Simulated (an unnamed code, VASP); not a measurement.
One calculation of Ga3SbAs2, two programs

```
CELL_PARAMETERS angstrom
-2.09628 2.09628 8.83380
2.09628 -2.09628 8.83380
2.09628 2.09628 -8.83380
ATOMIC_POSITIONS crystal
Ga 0.65897 0.65897 0.00000
Ga 0.34103 0.34103 0.00000
Ga 0.00000 0.00000 0.00000
Sb 0.75000 0.25000 0.50000
As 0.42039 0.92039 0.50000
As 0.07961 0.57961 0.50000
```

Alike in both runs: functional PBE; k mesh 6 × 6 × 6; occupations gaussian, width 0.1 eV; no spin polarisation.

The unnamed code relaxed the structure, and its values are those at the end. VASP's run is a single point on that final structure, the one shown.

|  | VASP | unnamed code |
| --- | --- | --- |
| version | VASP 6.6.1 | unnamed code |
| potentials or method | VASP PAW PBE potentials, release 64 (Ga_d, Sb, As) | scalar-relativistic, plane waves, PAW |
| plane-wave cutoff (eV) | 520 | 420 |
| valence electrons in the cell | 54 | 84 |

```tsv
	VASP	unnamed code	unnamed code less VASP
gap on the k mesh at the Fermi level (eV)	none	none	-
pressure (GPa)	-0.1	-0.3	-0.13
rms of the force components (eV/Å)	0.012	0.012	+0.0004
```

A gap of «none» marks a metal or a gap that the smearing closes. The functional is the same, so the differences come from potentials, cutoffs and numerics. VASP's potentials hold 54 valence electrons a cell and the unnamed code's 84, so a difference there can come from the potentials and not from the codes.

Spin-orbit coupling is off throughout.

Time and hardware:

|  | unnamed code | VASP |
| --- | --- | --- |
| wall time | 48 s | not given |
| run on | 1 thread | 1 core |
| processor | Intel Xeon 6975P-C (Granite Rapids) | Intel Xeon Platinum 8559C (Emerald Rapids) |
| launch command | `dft run input.yaml --threads 1 --pin off --max-ram 2560MiB --backend cpu --events-out ev --progress --plain --runs-dir out` | `mpirun -np 1 vasp_std > vasp.out` |

Each time is that of a single run on a host shared with other jobs, which can slow it. The unnamed code's time covers its whole relaxation, of 4 steps. The unnamed code was a development build. These times show the scale of the cost.
